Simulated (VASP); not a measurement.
Wanted: the native input for a VASP 6.6.1 run.

| Quantity | Value |
| --- | --- |
| Task | single point |
| Functional | r2SCAN |
| Potentials or basis | VASP PAW PBE potentials, release 64 (Se, W_sv) |
| Cutoff | 440 eV |
| k mesh | 12 × 12 × 1 |
| Occupations | gaussian, width 0.03 eV |
| Spin | no spin polarisation |
| Dipole correction | yes |
| Further INCAR settings | ALGO = Normal; EDIFF = 1e-06; NBANDS = 20 |

The system is WSe2, a sheet with vacuum.

```
Se W
1.0
     3.31352    0.00000    0.00000
    -1.65676    2.86960    0.00000
     0.00000    0.00000   30.52000
Se W
2 1
Cartesian
  1.6568 0.9565 7.0189
  1.6568 0.9565 10.3411
  0.0000 1.9131 8.6800
```

The input as run:

POSCAR

```
WSe2
1.0
    3.3135233110      0.0000000000      0.0000000000
   -1.6567616555      2.8695953634      0.0000000000
    0.0000000000      0.0000000000     30.5199999966
Se W
2 1
Direct
    0.6666666667      0.3333333333      0.2299758398
    0.6666666667      0.3333333333      0.3388314998
    0.3333333333      0.6666666667      0.2844036698
```

INCAR.step1

```
SYSTEM = WSe2
PREC = Accurate ; ENCUT = 440
ISMEAR = 0 ; SIGMA = 0.03
LREAL = .FALSE. ; LASPH = .TRUE.
NELM = 120 ; LDIPOL = .TRUE.
IDIPOL = 3 ; DIPOL = 0.5 0.5 0.284
NBANDS = 20 ; GGA = PE
ALGO = Normal ; EDIFF = 1E-5
LWAVE = .TRUE. ; LCHARG = .FALSE.
GGA_COMPAT = .FALSE. ; NELMDL = -8
```

INCAR.step2

```
SYSTEM = WSe2
PREC = Accurate ; ENCUT = 440
EDIFF = 1E-6 ; ISMEAR = 0
SIGMA = 0.03 ; LREAL = .FALSE.
LASPH = .TRUE. ; NELM = 120
ALGO = Normal ; ISIF = 2
LWAVE = .FALSE. ; LCHARG = .TRUE.
LDIPOL = .TRUE. ; IDIPOL = 3
DIPOL = 0.5 0.5 0.284 ; METAGGA = R2SCAN
LMIXTAU = .TRUE. ; LELF = .TRUE.
LVHAR = .TRUE. ; LVACPOTAV = .TRUE.
NBANDS = 20 ; ISTART = 1
GGA_COMPAT = .FALSE.
```

KPOINTS

```
Automatic mesh
0
G
  12 12 1
  0 0 0
```

Potentials or basis: VASP PAW PBE potentials, release 64 (Se, W_sv).

The run is started by

```sh
$ cat potpaw_PBE.64/Se/POTCAR potpaw_PBE.64/W_sv/POTCAR > POTCAR
$ cp INCAR.step1 INCAR
$ mpirun -np 1 vasp_std > vasp.out
$ cp INCAR.step2 INCAR
$ mpirun -np 1 vasp_std > vasp.out
```

Results of the run:

```json
{
  "Largest force": "0.046 eV/Å",
  "Band gap on the k mesh": "1.65 eV"
}
```

Caveat: the PAW data sets were made with another functional, which shifts forces and pressure a little; spin-orbit coupling is left out, which moves the levels of the heavy elements.

Run time: 8.4 min on 1 thread of Intel Xeon 8481C, with other jobs on the host, peak memory 0.43 GiB.
